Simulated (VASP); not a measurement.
# Ga4As3P (I-42m) in VASP: a series of runs, part 2 of 2

VASP 6.6.1. The steps go on from the part before.

### Step 3. Single point, r2SCAN (20.76 Å³/atom)

This run uses another cell than the first one, of 20.76 Å³/atom.

File POSCAR:

```
Ga4As3P
1.0
   -2.7486080371      2.7486080371      5.4960994255
    2.7486080371     -2.7486080371      5.4960994255
    2.7486080371      2.7486080371     -5.4960994255
P Ga As
1 4 3
Direct
    0.0000000000      0.0000000000      0.0000000000
    0.6333247870      0.6333247870      0.5123560537
    0.8790312668      0.3666752130      0.0000000000
    0.1209687332      0.1209687332      0.4876439463
    0.3666752130      0.8790312668      0.0000000000
    0.2500000000      0.7500000000      0.5000000000
    0.5000000000      0.5000000000      0.0000000000
    0.7500000000      0.2500000000      0.5000000000
```

File INCAR.step1:

```
PREC     = Accurate       # precision mode
ENCUT    = 520            # plane-wave cutoff, eV
ISMEAR   = 0              # smearing method
SIGMA    = 0.01           # smearing width, eV
LREAL    = F              # projectors in reciprocal space
LASPH    = T              # aspherical terms in the spheres
NELM     = 80             # most SCF steps
NBANDS   = 46             # bands
GGA      = PE             # functional
ALGO     = Normal         # electronic algorithm
EDIFF    = 1E-4           # SCF threshold, eV
LWAVE    = T              # write WAVECAR
LCHARG   = F              # write CHGCAR
```

File INCAR.step2:

```
PREC     = Accurate       # precision mode
ENCUT    = 520            # plane-wave cutoff, eV
EDIFF    = 1E-7           # SCF threshold, eV
ISMEAR   = 0              # smearing method
SIGMA    = 0.01           # smearing width, eV
LREAL    = F              # projectors in reciprocal space
LASPH    = T              # aspherical terms in the spheres
NELM     = 80             # most SCF steps
ALGO     = Normal         # electronic algorithm
ISIF     = 2              # what is computed and relaxed
LWAVE    = F              # write WAVECAR
LCHARG   = F              # write CHGCAR
METAGGA  = R2SCAN         # meta-GGA
LMIXTAU  = T            
NBANDS   = 46             # bands
ISTART   = 1
```

File KPOINTS:

```
Automatic mesh
0
Gamma
  6 6 6
```

Potentials or basis: VASP PAW PBE potentials, release 64 (P, Ga_d, As).

Started as:

```sh
$ cat potpaw_PBE.64/P/POTCAR potpaw_PBE.64/Ga_d/POTCAR potpaw_PBE.64/As/POTCAR > POTCAR
$ cp INCAR.step1 INCAR
$ mpirun -np 1 vasp_std > vasp.out
$ cp INCAR.step2 INCAR
$ mpirun -np 1 vasp_std > vasp.out
```

OUTCAR:

```text
PREC = Accurate
   ENCUT = 520
   EDIFF = 1E-7
   ISMEAR = 0
   LREAL = F
   LASPH = T
   NELM = 80
   ISIF = 2
   METAGGA = R2SCAN
   ISTART = 1

 ion  position               nearest neighbor table
   1  0.000  0.000  0.000-   2 2.33   3 2.33   5 2.33   4 2.33
   2  0.633  0.633  0.512-   1 2.33   6 2.39   8 2.39   7 2.41
   3  0.879  0.367  0.000-   1 2.33   6 2.39   8 2.39   7 2.41
   4  0.121  0.121  0.488-   1 2.33   6 2.39   8 2.39   7 2.41
   5  0.367  0.879  0.000-   1 2.33   8 2.39   6 2.39   7 2.41
   6  0.250  0.750  0.500-   4 2.39   5 2.39   3 2.39   2 2.39
   7  0.500  0.500  0.000-   2 2.41   4 2.41   5 2.41   3 2.41
[... 1389 lines left out ...]
  Total        5.7070534      5.7070534      5.7343246      0.0000000     -0.0000000      0.0000000
  in kB       55.0531686     55.0531686     55.3162406      0.0000000     -0.0000000      0.0000000
  external PRESSURE =      55.1408593 kB  Pullay stress =       0.0000000 kB

 VOLUME and BASIS-vectors are now :
 -----------------------------------------------------------------------------
  energy-cutoff  :      520.00
  volume of cell :      166.09
      direct lattice vectors                 reciprocal lattice vectors
    -2.748608037  2.748608037  5.496099425     0.000000000  0.181910259  0.090973609
     2.748608037 -2.748608037  5.496099425     0.181910259  0.000000000  0.090973609
     2.748608037  2.748608037 -5.496099425     0.181910259  0.181910259  0.000000000

 POSITION                                       TOTAL-FORCE (eV/Angst)
 -----------------------------------------------------------------------------------
      0.00000      0.00000      0.00000        -0.000000     -0.000000     -0.000000
      1.40827      1.40827      4.14567         0.010786      0.010786      0.018799
     -1.40827      1.40827      6.84653        -0.010786      0.010786     -0.018799
      1.34034      1.34034     -1.35043        -0.010786     -0.010786      0.018799
      1.40827     -1.40827      6.84653         0.010786     -0.010786     -0.018799
      2.74861      0.00000      2.74805        -0.000000     -0.000000     -0.000000
      0.00000      0.00000      5.49610        -0.000000      0.000000     -0.000000
      0.00000      2.74861      2.74805        -0.000000      0.000000      0.000000
 -----------------------------------------------------------------------------------
    total drift:                               -0.000861     -0.000861     -0.000679

  FREE ENERGIE OF THE ION-ELECTRON SYSTEM (eV)
  ---------------------------------------------------
  free  energy   TOTEN  =      -102.4304052069 eV

  energy  without entropy=     -102.4304052069  energy(sigma->0) =     -102.43040521
```

OUTCAR.step1:

```text
PREC = Accurate
   ENCUT = 520
   ISMEAR = 0
   LREAL = F
[... 1421 lines left out ...]
      1.40827     -1.40827      6.84653         0.044695     -0.044695     -0.055658
      2.74861      0.00000      2.74805        -0.000000      0.000000     -0.000000
      0.00000      0.00000      5.49610        -0.000000      0.000000     -0.000000
      0.00000      2.74861      2.74805        -0.000000      0.000000     -0.000000
 -----------------------------------------------------------------------------------
    total drift:                                0.000009      0.000009      0.000002

  FREE ENERGIE OF THE ION-ELECTRON SYSTEM (eV)
  ---------------------------------------------------
  free  energy   TOTEN  =       -33.4969495733 eV

  energy  without entropy=      -33.4969495733  energy(sigma->0) =      -33.49694957
```

OSZICAR.step1:

```text
N       E                     dE             d eps       ncg     rms          rms(c)
DAV:   1     0.649187208073E+03    0.64919E+03   -0.32615E+04  3022   0.229E+03
DAV:   2     0.735587628433E+02   -0.57563E+03   -0.55420E+03  2926   0.620E+02
DAV:   3    -0.280221501626E+02   -0.10158E+03   -0.98104E+02  3182   0.175E+02
DAV:   4    -0.341351211811E+02   -0.61130E+01   -0.60787E+01  3468   0.434E+01
DAV:   5    -0.342950792993E+02   -0.15996E+00   -0.15977E+00  3350   0.719E+00    0.708E+00
DAV:   6    -0.335824194840E+02    0.71266E+00   -0.12492E+00  4046   0.127E+01    0.412E+00
DAV:   7    -0.334923203348E+02    0.90099E-01   -0.72615E-01  3096   0.356E+00    0.151E+00
DAV:   8    -0.334965676231E+02   -0.42473E-02   -0.14089E-01  3414   0.386E+00    0.358E-01
DAV:   9    -0.334963736997E+02    0.19392E-03   -0.21782E-02  3566   0.198E+00    0.965E-02
DAV:  10    -0.334966789560E+02   -0.30526E-03   -0.38610E-03  3208   0.519E-01    0.506E-02
DAV:  11    -0.334969203809E+02   -0.24142E-03   -0.76773E-04  3152   0.186E-01    0.271E-02
DAV:  12    -0.334969495733E+02   -0.29192E-04   -0.68752E-05  1906   0.621E-02
   1 F= -.33496950E+02 E0= -.33496950E+02  d E =-.207632E-36
```

Wall time 13 min (1 thread of Intel Xeon 6975P-C (Granite Rapids), shared host); peak memory 0.49 GiB.

Results:

- Free energy: -102.4304 eV
- Pressure: 5.5 GPa
- Largest force: 0.024 eV/Å
- Band gap on the k mesh: 1.55 eV (least direct gap 1.64 eV)

Forces on the atoms (eV/Å):
```
P    0.000  0.000  0.000
Ga   0.011  0.011  0.019
Ga  -0.011  0.011 -0.019
Ga  -0.011 -0.011  0.019
Ga   0.011 -0.011 -0.019
As   0.000  0.000  0.000
As   0.000  0.000  0.000
As   0.000  0.000  0.000
```

Caveat: the cell stands under pressure; the PAW data sets were made with another functional, which shifts forces and pressure a little. A k mesh can miss the band edges.

### Step 4. Single point, r2SCAN (21.42 Å³/atom)

This run uses another cell than the first one, of 21.42 Å³/atom.

POSCAR, as its differences from that of step 3:

```diff
@@ -2,5 +2,5 @@
 1.0
-   -2.7486080371      2.7486080371      5.4960994255
-    2.7486080371     -2.7486080371      5.4960994255
-    2.7486080371      2.7486080371     -5.4960994255
+   -2.7775428796      2.7775428796      5.5539573555
+    2.7775428796     -2.7775428796      5.5539573555
+    2.7775428796      2.7775428796     -5.5539573555
 P Ga As
```

File INCAR.step1:

```
SYSTEM = Ga4As3P
  PREC = Accurate
  ENCUT = 520
  ISMEAR = 0
  SIGMA = 0.01
  LREAL = .FALSE.
  LASPH = .TRUE.
  NELM = 60
  NBANDS = 46
  GGA = PE
  ALGO = Normal
  EDIFF = 1E-4
  LWAVE = .TRUE.
  LCHARG = .FALSE.
```

File INCAR.step2:

```
SYSTEM = Ga4As3P
  PREC = Accurate
  ENCUT = 520
  EDIFF = 1E-7
  ISMEAR = 0
  SIGMA = 0.01
  LREAL = .FALSE.
  LASPH = .TRUE.
  NELM = 60
  ALGO = Normal
  ISIF = 2
  LWAVE = .FALSE.
  LCHARG = .TRUE.
  METAGGA = R2SCAN
  LMIXTAU = .TRUE.
  LELF = .TRUE.
  LVHAR = .TRUE.
  NBANDS = 46
  ISTART = 1
```

File KPOINTS:

```
Automatic mesh
0
G
  6 6 6
  0 0 0
```

Started as:

```sh
$ cat potpaw_PBE.64/P/POTCAR potpaw_PBE.64/Ga_d/POTCAR potpaw_PBE.64/As/POTCAR > POTCAR
$ cp INCAR.step1 INCAR
$ mpirun -np 1 vasp_std > vasp.out
$ cp INCAR.step2 INCAR
$ mpirun -np 1 vasp_std > vasp.out
```

It took 17 min on 1 thread of Intel Xeon 6975P-C (Granite Rapids), shared host; peak memory 0.54 GiB.

It converged, with:

```
Free energy            : -102.5624 eV
Pressure               : 2.6 GPa
Largest force          : 0.012 eV/Å
Band gap on the k mesh : 1.52 eV
```

Forces on the atoms (eV/Å):
```
P    0.000  0.000  0.000
Ga   0.007  0.007  0.008
Ga  -0.007  0.007 -0.008
Ga  -0.007 -0.007  0.008
Ga   0.007 -0.007 -0.008
As   0.000  0.000  0.000
As   0.000  0.000  0.000
As   0.000  0.000  0.000
```

Levels at points of the mesh, in eV from the valence-band top:
| k point | band 32 | band 33 | band 34 | band 35 | band 36 | band 37 | band 38 | band 39 | band 40 | band 41 |
| --- | --- | --- | --- | --- | --- | --- | --- | --- | --- | --- |
| (0.00, 0.00, 0.00) | -2.87 | -2.87 | 0.00 | 0.00 | 0.00 | 1.52 | 1.74 | 1.95 | 4.05 | 4.05 |
| (0.50, 0.00, 0.00) | -2.58 | -2.46 | -2.39 | -1.50 | -1.25 | 3.41 | 3.51 | 3.69 | 3.85 | 4.12 |
| (0.50, 0.50, 0.00) | -1.38 | -1.23 | -1.17 | -1.14 | -1.07 | 1.59 | 1.61 | 3.13 | 3.38 | 4.85 |
| (0.50, 0.50, 0.50) | -2.82 | -1.92 | -1.92 | -1.68 | -1.68 | 1.61 | 1.82 | 1.97 | 1.97 | 2.19 |

Caveat: the PAW data sets were made with another functional, which shifts forces and pressure a little.

### Step 5. Overview

```tsv
cell	gap on the mesh (eV)	pressure (GPa)	largest force (eV/Å)
a = 7.007 Å, angles 131.8, 131.8, 70.5°, 8 atoms	0.81	-3.8	-
a = 6.732 Å, angles 131.8, 131.8, 70.5°, 8 atoms	1.55	5.5	0.02
a = 6.803 Å, angles 131.8, 131.8, 70.5°, 8 atoms	1.52	2.6	0.01
```

Alike in all rows: task single point; level r2SCAN; potentials or basis VASP PAW PBE potentials, release 64 (P, Ga_d, As); no spin polarisation; k mesh 6 × 6 × 6; cutoff (eV) 520; smearing gaussian 0.01 eV.

Caveats: the PAW data sets were made with another functional, which shifts forces and pressure a little; the cell stands under tension (at least some runs); the cell stands under pressure (at least some runs).

Total energies depend on the potentials used, so only differences within one code and one set of settings carry meaning.
